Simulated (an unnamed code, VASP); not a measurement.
Zr3S2 in VASP and in the unnamed code

Contents of POSCAR:

```
Zr3S2
1.0
    2.9025379727      1.6757810799      3.4877732718
   -2.9025379727      1.6757810799      3.4877732718
    0.0000000000     -3.3515621597      3.4877732718
Zr S
3 2
Direct
    0.8387270000      0.5000000000      0.1612730000
    0.5000000000      0.1612730000      0.8387270000
    0.1612730000      0.8387270000      0.5000000000
    0.6650230000      0.6650230000      0.6650230000
    0.3349770000      0.3349770000      0.3349770000
```

INCAR.step1

```
SYSTEM = Zr3S2
  PREC = Accurate
  ENCUT = 520
  ISMEAR = -1
  SIGMA = 0.05
  LREAL = .FALSE.
  LASPH = .TRUE.
  NELM = 150
  LMAXMIX = 4
  LDAU = .TRUE.
  LDAUTYPE = 2
  LDAUL = 2 -1
  LDAUU = 3 0
  LDAUJ = 0 0
  NBANDS = 32
  GGA = PE
  ALGO = Normal
  EDIFF = 1E-4
  LWAVE = .TRUE.
  LCHARG = .FALSE.
```

The input INCAR.step2:

```
SYSTEM = Zr3S2
  PREC = Accurate
  ENCUT = 520
  EDIFF = 1E-7
  ISMEAR = -1
  SIGMA = 0.05
  LREAL = .FALSE.
  LASPH = .TRUE.
  NELM = 150
  ALGO = Normal
  ISIF = 2
  LWAVE = .FALSE.
  LCHARG = .FALSE.
  LMAXMIX = 4
  LDAU = .TRUE.
  LDAUTYPE = 2
  LDAUL = 2 -1
  LDAUU = 3 0
  LDAUJ = 0 0
  LDAUPRINT = 1
  METAGGA = R2SCAN
  LMIXTAU = .TRUE.
  NBANDS = 32
  ISTART = 1
```

KPOINTS

```
regular mesh
0
G
  6 6 6
  0 0 0
```

Contents of input.yaml:

```yaml
crystal:
  lattice:
    - [2.9025379727, 1.6757810799, 3.4877732718]
    - [-2.9025379727, 1.6757810799, 3.4877732718]
    - [0.0, -3.3515621597, 3.4877732718]
  atoms:
    - { symbol: Zr, position: [0.838727, 0.5, 0.161273] }
    - { symbol: Zr, position: [0.5, 0.161273, 0.838727] }
    - { symbol: Zr, position: [0.161273, 0.838727, 0.5] }
    - { symbol: S, position: [0.665023, 0.665023, 0.665023] }
    - { symbol: S, position: [0.334977, 0.334977, 0.334977] }
hamiltonian:
  xc: r2scan
  pseudopotentials: { kind: paw }
  hubbard: { sites: [{ species: Zr, l: d, u_eff: 3.0 }] }
kpoints:
  mp_grid: { grid: [6, 6, 6] }
scf:
  occupations: { method: fermi_dirac, width: 0.05 }
  n_extra_bands: 12
output:
  forces: true
  stress: true
  eigenvalues: true
  dos: { projected: true, de: 0.05, nscf_kmesh: { grid: [9, 9, 9] } }
```

Alike in both runs: functional r2SCAN; k mesh 6 × 6 × 6; occupations fermi-dirac, width 0.05 eV; no spin polarisation; Hubbard terms Zr d U = 3.0 eV.

```csv
,VASP,unnamed code
version,VASP 6.6.1,unnamed code
potentials or method,"VASP PAW PBE potentials, release 64 (Zr_sv, S)",unnamed-code PAW
plane-wave cutoff (eV),520,500
valence electrons in the cell,48,48
task,single point,projected density of states
```

The unnamed code gave:

- gap on the k mesh at the Fermi level (eV): none
- pressure (GPa): 2.6
- traceless stress, the component that is largest in VASP (GPa): 1.08
- rms of the force components (eV/Å): 0.063

Problem. What did VASP give for the same quantities?

Solution. gap on the k mesh at the Fermi level (eV): none; pressure (GPa): 4.4; traceless stress, the component that is largest in VASP (GPa): 1.05; rms of the force components (eV/Å): 0.045.

VASP's potentials were made for PBE, not for r2SCAN. The programs project onto different local orbitals, so the same U acts differently, and such runs can settle in different states. Atom by atom the forces differ by 0.020 eV/Å (rms over components). A gap of «none» marks a metal or a gap that the smearing closes.

Time and hardware:

- unnamed code: 37 s of wall time on 2 threads of an Arm Neoverse V2, started by `dft run input.yaml --threads 2 --pin off --max-ram 5632MiB --backend cpu --events-out ev --progress --plain --runs-dir out`.

Each run was timed once on a host shared with other jobs, which can slow it. A run may also have computed things that aren't shown. The unnamed code was a development build.
